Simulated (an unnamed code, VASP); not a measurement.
## SnCl4 in VASP and in the unnamed code

```
Sn Cl
1.0
    14.00000    0.00000    0.00000
     0.00000   14.50000    0.00000
     0.00000    0.00000   15.00000
Sn Cl
1 4
Direct
  0.49978 0.49985 0.49987
  0.59504 0.59284 0.58880
  0.59564 0.40717 0.41122
  0.40412 0.59149 0.41000
  0.40411 0.40785 0.58937
```

Alike in both runs: functional PBE; k mesh 1 × 1 × 1; occupations gaussian, width 0.005 eV; no spin polarisation.

The unnamed code relaxed the structure, and its values are those at the end. VASP's run is a single point on that final structure, the one shown.

|  | VASP | unnamed code |
| --- | --- | --- |
| version | VASP 6.6.1 | unnamed code |
| potentials or method | VASP PAW PBE potentials, release 64 (Sn_d, Cl) | scalar-relativistic, plane waves, PAW |
| plane-wave cutoff (eV) | 520 | 420 |
| valence electrons in the cell | 42 | 42 |

|  | VASP | unnamed code | unnamed code less VASP |
| --- | --- | --- | --- |
| gap on the k mesh at the Fermi level (eV) | 3.96 | 3.94 | -0.025 |
| rms of the force components (eV/Å) | 0.016 | 0.001 | -0.0145 |

Time and hardware:

- unnamed code: 12 s of wall time on 4 threads of an Arm Neoverse V1, started by `dft run input.yaml --threads 4 --pin off --max-ram 11264MiB --backend cpu --events-out ev --progress --plain --runs-dir out`.

Each time is that of a single run on a host shared with other jobs, which can slow it. The unnamed code's time covers its whole relaxation, of 3 steps. The unnamed code was a development build. These times show the scale of the cost.
